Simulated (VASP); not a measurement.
Wanted: the native input for a VASP 6.6.1 run.

```yaml
Task: single point
Functional: PBE
Potentials_or_basis: VASP PAW PBE potentials, release 64 (B, As, H)
Cutoff: 520 eV
k_mesh: 1 × 1 × 6
Occupations: gaussian, width 0.05 eV
Spin: no spin polarisation
Dipole_correction: no
Further_INCAR_settings: ALGO = Normal; EDIFF = 1e-06; NBANDS = 30
```

The structure of BAsH lies in POSCAR:

```
BAsH
1.0
   16.7000000000      0.0000000000      0.0000000000
    0.0000000000      9.3000000000      0.0000000000
    0.0000000000      0.0000000000      5.8918737498
B As H
4 4 4
Direct
    0.5499199231      0.5000000000      0.3377223583
    0.6526425285      0.5000000000      0.8351857178
    0.3473574715      0.5000000000      0.3351857178
    0.4500800769      0.5000000000      0.8377223583
    0.6476113729      0.5000000000      0.1586382100
    0.4488961772      0.5000000000      0.1711085183
    0.5511038228      0.5000000000      0.6711085183
    0.3523886271      0.5000000000      0.6586382100
    0.7153517897      0.5000000000      0.7381918079
    0.2846482103      0.5000000000      0.2381918079
    0.7252331999      0.5000000000      0.2873029832
    0.2747668001      0.5000000000      0.7873029832
```

One way to write it, as run:

INCAR

```
SYSTEM = BAsH
ALGO = Normal
EDIFF = 1E-6
ENCUT = 520
GGA = PE
ISIF = 2
ISMEAR = 0
LASPH = .TRUE.
LCHARG = .FALSE.
LREAL = .FALSE.
LWAVE = .FALSE.
NBANDS = 30
NELM = 80
PREC = Accurate
SIGMA = 0.05
```

KPOINTS

```
k-points
0
G
  1 1 6
  0 0 0
```

Potentials or basis: VASP PAW PBE potentials, release 64 (B, As, H).

The run is started by

```bash
$ cat potpaw_PBE.64/B/POTCAR potpaw_PBE.64/As/POTCAR potpaw_PBE.64/H/POTCAR > POTCAR
$ mpirun -np 1 vasp_std > vasp.out
```

It gave:

The largest force is 0.098 eV/Å. The band gap on the k mesh is 1.62 eV.

It took 3.1 min on 1 thread of Intel(R) Xeon(R) Platinum 8488C (Sapphire Rapids), on a shared host, peak memory 0.81 GiB.
